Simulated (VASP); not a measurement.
SiC, 40 atoms in the cell. The cell holds a slab with vacuum, 40 atoms: a = 6.150 Å, b = 8.697 Å, c = 26.875 Å, α = 90.00°, β = 90.00°, γ = 90.00°. 

```yaml
Program: VASP 6.6.1
Task: single point
Functional: PBE
Dispersion: D3(BJ)
Potentials_or_basis: VASP PAW PBE potentials, release 64 (Si, C)
Cutoff: 520 eV
k_mesh: 3 × 2 × 1
Occupations: gaussian, width 0.05 eV
Spin: no spin polarisation
Dipole_correction: yes
Further_INCAR_settings: LREAL = Auto; ALGO = Normal; EDIFF = 1e-06; NBANDS = 106
```

Potentials or basis: VASP PAW PBE potentials, release 64 (Si, C).

Run with:

```bash
$ cat potpaw_PBE.64/Si/POTCAR potpaw_PBE.64/C/POTCAR > POTCAR
$ mpirun -np 1 vasp_std > vasp.out
```

Hardware: 1 thread of Intel(R) Xeon(R) Platinum 8488C (Sapphire Rapids) (shared host).

Task: How long does it take, and how much memory?

Result: Wall time 27 min on 1 thread of Intel(R) Xeon(R) Platinum 8488C (Sapphire Rapids), with other jobs on the host, peak memory 1.4 GiB. Counts: scf iterations 31, k points 4.
